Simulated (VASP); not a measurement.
# Si2Ni (Fm-3m) in VASP: single point with PBE

Aim: the single point of Si2Ni with PBE.

Program: VASP 6.6.1. These are calculated values, not measurements. Logs are shortened: lines on timing, memory, paths and dates and some standing lists are left out, and cuts for length are marked.

### 1 The cell of the first run

Symmetry: Fm-3m, No. 225, cubic system. The conventional cell has a = 5.446 Å, b = 5.446 Å, c = 5.446 Å, α = 90.00°, β = 90.00°, γ = 90.00°. Within 3.1 Å of Ni (site symmetry m-3m) lie 8 Si at 2.36 Å. Within 3.1 Å of Si (site symmetry -43m) lie 4 Ni at 2.36 Å and 6 Si at 2.72 Å.

### 2 Single point, PBE

The input, INCAR:

```
PREC     = Accurate       # precision mode
ENCUT    = 600            # plane-wave cutoff, eV
EDIFF    = 1E-6           # SCF threshold, eV
ISMEAR   = 0              # smearing method
SIGMA    = 0.1            # smearing width, eV
LREAL    = False          # projectors in reciprocal space
LASPH    = True           # aspherical terms in the spheres
NELM     = 120            # most SCF steps
ALGO     = Normal         # electronic algorithm
ISIF     = 2              # what is computed and relaxed
LWAVE    = False          # write WAVECAR
LCHARG   = False          # write CHGCAR
GGA      = PE             # functional
NBANDS   = 16             # bands
GGA_COMPAT= False
```

The input, KPOINTS:

```
regular mesh
0
Gamma
  14 14 14
```

The input, POSCAR:

```
Si2Ni
1.0
    0.0000000000      2.7231338129      2.7231338129
    2.7231338129      0.0000000000      2.7231338129
    2.7231338129      2.7231338129      0.0000000000
Ni Si
1 2
Direct
    0.0000000000      0.0000000000      0.0000000000
    0.2500000000      0.2500000000      0.2500000000
    0.7500000000      0.7500000000      0.7500000000
```

Potentials or basis: VASP PAW PBE potentials, release 64 (Ni, Si).

Launch:

```bash
$ cat potpaw_PBE.64/Ni/POTCAR potpaw_PBE.64/Si/POTCAR > POTCAR
$ mpirun -np 1 vasp_std > vasp.out
```

OUTCAR:

```text
PREC = Accurate
   ENCUT = 600
   EDIFF = 1E-6
   ISMEAR = 0
   LREAL = False
   LASPH = True
   NELM = 120
   ISIF = 2
   GGA = PE

 ion  position               nearest neighbor table
   1  0.000  0.000  0.000-   3 2.36   3 2.36   3 2.36   2 2.36   2 2.36   2 2.36   3 2.36   2 2.36

   2  0.250  0.250  0.250-   1 2.36   1 2.36   1 2.36   1 2.36   3 2.72   3 2.72   3 2.72   3 2.72
                             3 2.72   3 2.72
   3  0.750  0.750  0.750-   1 2.36   1 2.36   1 2.36   1 2.36   2 2.72   2 2.72   2 2.72   2 2.72
                             2 2.72   2 2.72

  LATTYP: Found a face centered cubic cell.
 ALAT       =     5.4462676258

  Lattice vectors:

 A1 = (   0.0000000000,   2.7231338129,   2.7231338129)
 A2 = (   2.7231338129,   0.0000000000,   2.7231338129)
 A3 = (   2.7231338129,   2.7231338129,   0.0000000000)

Analysis of symmetry for initial positions (statically):
=====================================================================
 Subroutine PRICEL returns:
 Original cell was already a primitive cell.

 Routine SETGRP: Setting up the symmetry group for a
 face centered cubic supercell.

 Subroutine GETGRP returns: Found 48 space group operations
 (whereof 48 operations were pure point group operations)
 out of a pool of 48 trial point group operations.

The static configuration has the point symmetry O_h .

Analysis of symmetry for dynamics (positions and initial velocities):
=====================================================================
 Subroutine PRICEL returns:
 Original cell was already a primitive cell.

 Routine SETGRP: Setting up the symmetry group for a
 face centered cubic supercell.

 Subroutine GETGRP returns: Found 48 space group operations
 (whereof 48 operations were pure point group operations)
 out of a pool of 48 trial point group operations.

The dynamic configuration has the point symmetry O_h .

 Subroutine INISYM returns: Found 48 space group operations
 (whereof 48 operations are pure point group operations),
 and found     1 'primitive' translations

----------------------------------------------------------------------------------------

                                     Primitive cell

  volume of cell :      40.3866

  direct lattice vectors                    reciprocal lattice vectors
     0.000000000  2.723133813  2.723133813    -0.183611983  0.183611983  0.183611983
[... 77 lines left out ...]
   NGXF,Y,Z  is equivalent  to a cutoff of  27.63, 27.63, 27.63 a.u.
 SYSTEM =  unknown system
   PREC   = accura    normal or accurate (medium, high low for compatibility)
   ISTART =      0    job   : 0-new  1-cont  2-samecut
   ICHARG =      2    charge: 1-file 2-atom 10-const
   ISPIN  =      1    spin polarized calculation?
   LNONCOLLINEAR =      F non collinear calculations
   LSORBIT =      F    spin-orbit coupling
   LASPH  =      T    aspherical Exc in radial PAW
   ENCUT  =  600.0 eV  44.10 Ry    6.64 a.u.   7.69  7.69  7.69*2*pi/ulx,y,z
   NELM   =    120;   NELMIN=  2; NELMDL= -5     # of ELM steps
   EDIFF  = 0.1E-05   stopping-criterion for ELM
   LREAL  =      F    real-space projection
[... 7 lines left out ...]
   TEBEG  =    0.0;   TEEND  =   0.0 temperature during run
   PSTRESS=    0.0 pullay stress
   NELECT =      18.0000    total number of electrons
   NUPDOWN=      -1.0000    fix difference up-down
   EMIN   =  10.00;   EMAX   =-10.00  energy-range for DOS
   EFERMI =   0.00;   METHOD = LEGACY
   ISMEAR =     0;   SIGMA  =   0.10  broadening in eV -4-tet -1-fermi 0-gaus
   EFERMI_NEDOS =   21; number of points for ismear=-14 and -15
   IALGO  =     38    algorithm
   IMIX   =      4    mixing-type and parameters
     AMIX     =   0.40;   BMIX     =  1.00
     AMIX_MAG =   1.60;   BMIX_MAG =  1.00
  volume/ion in A,a.u.               =      13.46        90.85
  Fermi-wavevector in a.u.,A,eV,Ry     =   1.250509  2.363119 21.276407  1.563772
  Thomas-Fermi vector in A             =   2.384500
   LORBIT       =      0    0 simple, 1 ext, 2 COOP (PROOUT), +10 PAW based schemes
   GGA     = PE    functional components
   LHFCALC =     F    Hartree Fock is set to
   AEXX    =    0.0000 exact exchange contribution
   IVDW    =     0    specifies the selected vdW correction
   LEPSILON=     F    determine dielectric tensor
   LRPA    =     F    only Hartree local field effects (RPA)
 non-spin polarized calculation
 Gauss-broadening in eV      SIGMA  =   0.10
  energy-cutoff  :      600.00
  volume of cell :       40.39
 maximum number of plane-waves:      1369
   NGX = 15   NGY = 15   NGZ = 15

 number of electron      17.9999998 magnetization

 Free energy of the ion-electron system (eV)
  ---------------------------------------------------
  ext. energy  EPLUGINS =         0.00000000
  ---------------------------------------------------
  free energy    TOTEN  =       -17.37209334 eV

  energy without entropy =      -17.36803337  energy(sigma->0) =      -17.37006335

 E-fermi :  10.1427     XC(G=0): -11.4844

 val. band max:       10.0608921271   @ k =   0.4286   0.2857   0.0000
 cond. band min:      10.1624545250   @ k =  -0.4286   0.4286   0.0714
 fundamental gap:      0.1015623978
 Fermi energy:        10.1426561404

 k-point     1 :       0.0000    0.0000    0.0000
  band No.  band energies     occupation
      1      -3.5148      2.00000
      2       5.0733      2.00000
      3       5.0733      2.00000
      4       5.0733      2.00000
      5       6.7443      2.00000
      6       6.7443      2.00000
[... 433 lines left out ...]
      3       5.2278      2.00000
      4       5.2735      2.00000
      5       6.2219      2.00000
      6       6.8697      2.00000
[... 8 lines left out ...]
     15      17.1672      0.00000
     16      17.3796      0.00000

 [... further k-points ...]
[... 5 lines left out ...]
  --------------------------------------------------------------------------------------
  -------------------------------------------------------------------------------------
  Total       -0.0300210     -0.0300210     -0.0300210      0.0000000      0.0000000      0.0000000
  in kB       -1.1909650     -1.1909650     -1.1909650      0.0000000      0.0000000      0.0000000
  external PRESSURE =      -1.1909650 kB  Pullay stress =       0.0000000 kB

 VOLUME and BASIS-vectors are now :
 -----------------------------------------------------------------------------
  energy-cutoff  :      600.00
  volume of cell :       40.39
      direct lattice vectors                 reciprocal lattice vectors
     0.000000000  2.723133813  2.723133813    -0.183611983  0.183611983  0.183611983
     2.723133813  0.000000000  2.723133813     0.183611983 -0.183611983  0.183611983
     2.723133813  2.723133813  0.000000000     0.183611983  0.183611983 -0.183611983

 POSITION                                       TOTAL-FORCE (eV/Angst)
 -----------------------------------------------------------------------------------
      0.00000      0.00000      0.00000         0.000000     -0.000000      0.000000
      1.36157      1.36157      1.36157         0.000000      0.000000     -0.000000
      4.08470      4.08470      4.08470        -0.000000     -0.000000      0.000000
 -----------------------------------------------------------------------------------
    total drift:                                0.000000     -0.000000      0.000000

  FREE ENERGIE OF THE ION-ELECTRON SYSTEM (eV)
  ---------------------------------------------------
  free  energy   TOTEN  =       -17.3720933387 eV

  energy  without entropy=      -17.3680333672  energy(sigma->0) =      -17.37006335
```

OSZICAR:

```text
N       E                     dE             d eps       ncg     rms          rms(c)
DAV:   1     0.699324776762E+02    0.69932E+02   -0.84863E+03  3328   0.128E+03
DAV:   2    -0.156501971447E+02   -0.85583E+02   -0.78243E+02  3648   0.227E+02
DAV:   3    -0.193227256882E+02   -0.36725E+01   -0.36044E+01  4408   0.507E+01
DAV:   4    -0.193814051724E+02   -0.58679E-01   -0.58652E-01  3872   0.597E+00
DAV:   5    -0.193829640142E+02   -0.15588E-02   -0.15588E-02  4400   0.104E+00    0.162E+01
DAV:   6    -0.244015435369E+02   -0.50186E+01   -0.41684E+01  3440   0.150E+02    0.255E+01
DAV:   7    -0.175286873189E+02    0.68729E+01   -0.12436E+01  4160   0.932E+01    0.386E+00
DAV:   8    -0.174094104835E+02    0.11928E+00   -0.16920E+00  4488   0.210E+01    0.255E+00
DAV:   9    -0.173731200846E+02    0.36290E-01   -0.24125E-01  3984   0.823E+00    0.613E-01
DAV:  10    -0.173720315378E+02    0.10885E-02   -0.68205E-03  5032   0.133E+00    0.325E-01
DAV:  11    -0.173720602876E+02   -0.28750E-04   -0.96705E-04  3880   0.369E-01    0.311E-02
DAV:  12    -0.173720896475E+02   -0.29360E-04   -0.57391E-05  4360   0.609E-02    0.240E-02
DAV:  13    -0.173720927965E+02   -0.31490E-05   -0.21220E-05  3656   0.694E-02    0.748E-03
DAV:  14    -0.173720933387E+02   -0.54221E-06   -0.10023E-06  3096   0.740E-03
   1 F= -.17372093E+02 E0= -.17370063E+02  d E =-.405997E-02
```

Run time: 2 min. Hardware: 1 thread of Intel Xeon 8481C, shared host; peak memory 0.23 GiB.

What came out:

```
Free energy            : -17.3721 eV
Pressure               : -0.1 GPa
Band gap on the k mesh : zero (bands 9 and 10 overlap by 2.14 eV)
```

The gap in the log of VASP goes by the Fermi energy; the results here count the filled bands.